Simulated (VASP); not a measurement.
# ZrS in VASP: single point with PBEsol

Aim: the single point of ZrS with PBEsol.

All numbers are computed with VASP 6.6.1; they aren't measurements. Logs are shortened: lines on timing, memory, paths and dates and some standing lists are left out, and cuts for length are marked.

**1. The cell of the first run**

The cell holds a wire with vacuum, 16 atoms: a = 13.200 Å, b = 13.000 Å, c = 8.570 Å, α = 90.00°, β = 90.00°, γ = 90.00°.

**2. Single point, PBEsol**

The input, INCAR:

```
SYSTEM = ZrS
PREC = Accurate
ENCUT = 520
EDIFF = 1E-7
ISMEAR = 0
SIGMA = 0.05
LREAL = Auto
LASPH = .True.
NELM = 60
ALGO = Normal
ISIF = 2
LWAVE = .False.
LCHARG = .True.
GGA = PS
LELF = .True.
LVHAR = .True.
NBANDS = 86
```

The input, KPOINTS:

```
regular mesh
0
Gamma
  1 1 6
  0 0 0
```

The input, POSCAR:

```
ZrS
1.0
   13.2000000000      0.0000000000      0.0000000000
    0.0000000000     13.0000000000      0.0000000000
    0.0000000000      0.0000000000      8.5702161471
Zr S
8 8
Direct
    0.5658364644      0.5000000000     -0.0179795618
    0.4341635356      0.5000000000      0.3513128951
    0.3425209766      0.3975854854      0.0589473725
    0.6574790234      0.3975854854      0.2743859609
    0.5000000000      0.6173871518      0.6666666667
    0.3425209766      0.6024145146      0.0589473725
    0.6574790234      0.6024145146      0.2743859609
    0.5000000000      0.3826128482      0.6666666667
    0.3921599548      0.5000000000      0.8270710665
    0.6078400452      0.5000000000      0.5062622668
    0.5000000000      0.3486560291      0.1666666667
    0.3603052230      0.6554479952      0.4880280125
    0.6396947770      0.6554479952      0.8453053208
    0.5000000000      0.6513439709      0.1666666667
    0.3603052230      0.3445520048      0.4880280125
    0.6396947770      0.3445520048      0.8453053208
```

Potentials or basis: VASP PAW PBE potentials, release 64 (Zr_sv, S).

Run with:

```bash
cat potpaw_PBE.64/Zr_sv/POTCAR potpaw_PBE.64/S/POTCAR > POTCAR
mpirun -np 1 vasp_std > vasp.out
```

OUTCAR:

```text
SYSTEM = ZrS
   PREC = Accurate
   ENCUT = 520
   EDIFF = 1E-7
   ISMEAR = 0
   LREAL = Auto
   LASPH = .True.
   NELM = 60
   ISIF = 2
   GGA = PS

 ion  position               nearest neighbor table
   1  0.566  0.500  0.982-  13 2.53  16 2.53   9 2.65  14 2.67  11 2.67   7 3.08   4 3.08   8 3.22
                             5 3.22   6 3.30   3 3.30   2 3.61
   2  0.434  0.500  0.351-  12 2.53  15 2.53  10 2.65  14 2.67  11 2.67   6 3.08   3 3.08   8 3.22
                             5 3.22   4 3.30   7 3.30   1 3.61
   3  0.343  0.398  0.059-  11 2.36   9 2.48   6 2.66   2 3.08   1 3.30
   4  0.657  0.398  0.274-  11 2.36  10 2.48   7 2.66   1 3.08   2 3.30
   5  0.500  0.617  0.667-  13 2.45  12 2.45   9 2.50  10 2.50   8 3.05   1 3.22   2 3.22
   6  0.343  0.602  0.059-  14 2.36   9 2.48   3 2.66   2 3.08   1 3.30
   7  0.657  0.602  0.274-  14 2.36  10 2.48   4 2.66   1 3.08   2 3.30
   8  0.500  0.383  0.667-  16 2.45  15 2.45   9 2.50  10 2.50   5 3.05   1 3.22   2 3.22
   9  0.392  0.500  0.827-   3 2.48   6 2.48   5 2.50   8 2.50   1 2.65
  10  0.608  0.500  0.506-   4 2.48   7 2.48   5 2.50   8 2.50   2 2.65
  11  0.500  0.349  0.167-   4 2.36   3 2.36   2 2.67   1 2.67
  12  0.360  0.655  0.488-   5 2.45   2 2.53
  13  0.640  0.655  0.845-   5 2.45   1 2.53
  14  0.500  0.651  0.167-   7 2.36   6 2.36   2 2.67   1 2.67
  15  0.360  0.345  0.488-   8 2.45   2 2.53
  16  0.640  0.345  0.845-   8 2.45   1 2.53

  LATTYP: Found a simple orthorhombic cell.
 ALAT       =     8.5702161471
 B/A-ratio  =     1.5168812288
 C/A-ratio  =     1.5402178631

  Lattice vectors:

 A1 = (   0.0000000000,   0.0000000000,  -8.5702161471)
 A2 = (   0.0000000000,  13.0000000000,   0.0000000000)
 A3 = (  13.2000000000,   0.0000000000,   0.0000000000)

Analysis of symmetry for initial positions (statically):
=====================================================================
 Subroutine PRICEL returns:
 Original cell was already a primitive cell.

 Routine SETGRP: Setting up the symmetry group for a
 simple orthorhombic supercell.

 Subroutine GETGRP returns: Found  4 space group operations
 (whereof  2 operations were pure point group operations)
 out of a pool of  8 trial point group operations.

The static configuration has the point symmetry C_1h.
 The point group associated with its full space group is C_2h.

Analysis of symmetry for dynamics (positions and initial velocities):
=====================================================================
[... 124 lines left out ...]
   ISIF   =      2    stress and relaxation
   ISYM   =      2    0-nonsym 1-usesym 2-fastsym
   POTIM  = 0.5000    time-step for ionic-motion
   TEBEG  =    0.0;   TEEND  =   0.0 temperature during run
   PSTRESS=    0.0 pullay stress
   NELECT =     144.0000    total number of electrons
   NUPDOWN=      -1.0000    fix difference up-down
   EMIN   =  10.00;   EMAX   =-10.00  energy-range for DOS
   EFERMI =   0.00;   METHOD = LEGACY
   ISMEAR =     0;   SIGMA  =   0.05  broadening in eV -4-tet -1-fermi 0-gaus
   EFERMI_NEDOS =   21; number of points for ismear=-14 and -15
   IALGO  =     38    algorithm
   IMIX   =      4    mixing-type and parameters
     AMIX     =   0.40;   BMIX     =  1.00
     AMIX_MAG =   1.60;   BMIX_MAG =  1.00
  volume/ion in A,a.u.               =      91.92       620.28
  Fermi-wavevector in a.u.,A,eV,Ry     =   0.754558  1.425908  7.746583  0.569358
  Thomas-Fermi vector in A             =   1.852253
   LORBIT       =      0    0 simple, 1 ext, 2 COOP (PROOUT), +10 PAW based schemes
   GGA     = PS    functional components
   LHFCALC =     F    Hartree Fock is set to
   AEXX    =    0.0000 exact exchange contribution
   IVDW    =     0    specifies the selected vdW correction
   LEPSILON=     F    determine dielectric tensor
   LRPA    =     F    only Hartree local field effects (RPA)
 non-spin polarized calculation
 Gauss-broadening in eV      SIGMA  =   0.05
  energy-cutoff  :      520.00
  volume of cell :     1470.65
 maximum number of plane-waves:     39634
 NGX is ok and might be reduce to    98
   NGX = 49   NGY = 49   NGZ = 31

 number of electron     143.9999998 magnetization

 Free energy of the ion-electron system (eV)
  ---------------------------------------------------
  ext. energy  EPLUGINS =         0.00000000
  ---------------------------------------------------
  free energy    TOTEN  =      -115.80613437 eV

  energy without entropy =     -115.80534569  energy(sigma->0) =     -115.80574003

 E-fermi :  -1.0070     XC(G=0):  -3.4820

 val. band max:       -1.0866488354   @ k =   0.0000   0.0000   0.5000
 cond. band min:      -0.9198459489   @ k =   0.0000   0.0000   0.5000
 fundamental gap:      0.1668028865
 Fermi energy:        -1.0069559846

 k-point     1 :       0.0000    0.0000    0.0000
  band No.  band energies     occupation
      1     -50.3651      2.00000
      2     -50.3196      2.00000
      3     -50.1121      2.00000
      4     -50.1060      2.00000
      5     -49.9372      2.00000
      6     -49.9366      2.00000
[... 337 lines left out ...]
     83       0.4631      0.00000
     84       0.4927      0.00000
 [bands above 84 left out]

------------------------ aborting loop because EDIFF is reached ----------------------------------------

  FORCE on cell =-STRESS in cart. coord.  units (eV):
  Direction    XX          YY          ZZ          XY          YZ          ZX
  --------------------------------------------------------------------------------------
  -------------------------------------------------------------------------------------
  Total        0.0089641      0.2343169      0.1093385      0.0000000      0.0000000      0.0325492
  in kB        0.0097658      0.2552732      0.1191173      0.0000000      0.0000000      0.0354603
  external PRESSURE =       0.1280521 kB  Pullay stress =       0.0000000 kB

 VOLUME and BASIS-vectors are now :
 -----------------------------------------------------------------------------
  energy-cutoff  :      520.00
  volume of cell :     1470.65
      direct lattice vectors                 reciprocal lattice vectors
    13.200000000  0.000000000  0.000000000     0.075757576  0.000000000  0.000000000
     0.000000000 13.000000000  0.000000000     0.000000000  0.076923077  0.000000000
     0.000000000  0.000000000  8.570216147     0.000000000  0.000000000  0.116683171

 POSITION                                       TOTAL-FORCE (eV/Angst)
 -----------------------------------------------------------------------------------
      7.46904      6.50000      8.41613         0.013365      0.000000     -0.012312
      5.73096      6.50000      3.01083        -0.013365      0.000000      0.012312
      4.52128      5.16861      0.50519        -0.025972     -0.018791      0.006499
      8.67872      5.16861      2.35155         0.025972     -0.018791     -0.006499
      6.60000      8.02603      5.71348         0.000000      0.031426     -0.000000
      4.52128      7.83139      0.50519        -0.025972      0.018791      0.006499
[... 8 lines left out ...]
      4.75603      4.47918      4.18251        -0.010712     -0.009688     -0.011268
      8.44397      4.47918      7.24445         0.010712     -0.009688      0.011268
 -----------------------------------------------------------------------------------
    total drift:                               -0.000014     -0.000000      0.000015

  FREE ENERGIE OF THE ION-ELECTRON SYSTEM (eV)
  ---------------------------------------------------
  free  energy   TOTEN  =      -115.8061343706 eV

  energy  without entropy=     -115.8053456891  energy(sigma->0) =     -115.80574003
```

OSZICAR:

```text
N       E                     dE             d eps       ncg     rms          rms(c)
DAV:   1     0.141881319537E+04    0.14188E+04   -0.61567E+04   848   0.130E+03
DAV:   2     0.735965932939E+02   -0.13452E+04   -0.13124E+04   942   0.328E+02
DAV:   3    -0.109509491256E+03   -0.18311E+03   -0.18085E+03   856   0.106E+02
[... 20 lines left out ...]
DAV:  24    -0.115806132590E+03   -0.17182E-05   -0.11910E-07   560   0.655E-04    0.311E-04
DAV:  25    -0.115806133912E+03   -0.13223E-05   -0.15200E-07   568   0.482E-04    0.243E-04
DAV:  26    -0.115806134246E+03   -0.33364E-06   -0.12114E-08   504   0.276E-04    0.524E-05
DAV:  27    -0.115806134348E+03   -0.10232E-06   -0.17678E-09   480   0.176E-04    0.383E-05
DAV:  28    -0.115806134371E+03   -0.22306E-07    0.66003E-09   464   0.124E-04
   1 F= -.11580613E+03 E0= -.11580574E+03  d E =-.788682E-03
```

stdout:

```text
POSCAR found type information on POSCAR ZrS
 POSCAR found :  2 types and      16 ions
 scaLAPACK will be used
 -----------------------------------------------------------------------------
|                                                                             |
|                                                                             |
|     You enforced a specific xc type in the INCAR file but a different       |
|     I HOPE YOU KNOW WHAT YOU ARE DOING!                                     |
|                                                                             |
 -----------------------------------------------------------------------------

 LDA part: xc-table for (Slater+PW92), standard interpolation
 POSCAR, INCAR and KPOINTS ok, starting setup
 FFT: planning ... GRIDC
 FFT: planning ... GRID_SOFT
 FFT: planning ... GRID
 WAVECAR not read
 entering main loop
```

Run time: 18 min. Hardware: 1 thread of Intel Xeon Platinum 8375C at 2.90GHz (Ice Lake), shared host; peak memory 1.2 GiB.

What came out:

| Item | Value |
| --- | --- |
| Free energy | -115.8061 eV |
| Largest force | 0.033 eV/Å |
| Band gap on the k mesh | 0.17 eV, direct |

Forces on the atoms (eV/Å):
```
Zr   0.013  0.000 -0.012
Zr  -0.013  0.000  0.012
Zr  -0.026 -0.019  0.006
Zr   0.026 -0.019 -0.006
Zr   0.000  0.031  0.000
Zr  -0.026  0.019  0.006
Zr   0.026  0.019 -0.006
Zr   0.000 -0.031  0.000
S   -0.016  0.000 -0.016
S    0.016  0.000  0.016
S    0.000 -0.030  0.000
S   -0.011  0.010 -0.011
S    0.011  0.010  0.011
S    0.000  0.030  0.000
S   -0.011 -0.010 -0.011
S    0.011 -0.010  0.011
```

Caveat: the PAW data sets were made with another functional, which shifts forces and pressure a little.
